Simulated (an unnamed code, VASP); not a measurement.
Two plane-wave programs on Ag2O3

```
CELL_PARAMETERS angstrom
5.02288 0.00000 0.00000
0.00000 5.02288 0.00000
0.00000 0.00000 5.02288
ATOMIC_POSITIONS crystal
Ag 0.25000 0.25000 0.25000
Ag 0.25000 0.75000 0.75000
Ag 0.75000 0.75000 0.25000
Ag 0.75000 0.25000 0.75000
O 0.50000 0.00000 0.00000
O 0.50000 0.00000 0.50000
O 0.00000 0.50000 0.00000
O 0.50000 0.50000 0.00000
O 0.00000 0.50000 0.50000
O 0.00000 0.00000 0.50000
```

Alike in both runs: functional r2SCAN; k mesh 7 × 7 × 7; occupations fermi-dirac, width 0.1 eV; no spin polarisation.

The unnamed code relaxed the structure, and its values are those at the end. VASP's run is a single point on that final structure, the one shown.

|  | VASP | unnamed code |
| --- | --- | --- |
| version | VASP 6.6.1 | unnamed code |
| potentials or method | VASP PAW PBE potentials, release 64 (Ag, O) | PAW plane waves |
| plane-wave cutoff (eV) | 520 | 500 |
| valence electrons in the cell | 80 | 112 |

|  | VASP | unnamed code | unnamed code less VASP |
| --- | --- | --- | --- |
| gap on the k mesh at the Fermi level (eV) | none | none | - |
| pressure (GPa) | 0.1 | 0.0 | -0.10 |

VASP's potentials were made for PBE, not for r2SCAN. A gap of «none» marks a metal or a gap that the smearing closes. VASP's potentials hold 80 valence electrons a cell and the unnamed code's 112, so a difference there can come from the potentials and not from the codes.

Cost of the runs:

- unnamed code: 42 s of wall time on 4 threads of an Intel Xeon Platinum 8259CL (Skylake/Cascade Lake), started by `dft run input.yaml --threads 4 --pin off --max-ram 10240MiB --backend cpu --events-out ev --progress --plain --runs-dir out`.

Each time is that of a single run on a shared host, so it is rough. The unnamed code's time covers its whole relaxation, of 5 steps. The unnamed code was a development build.
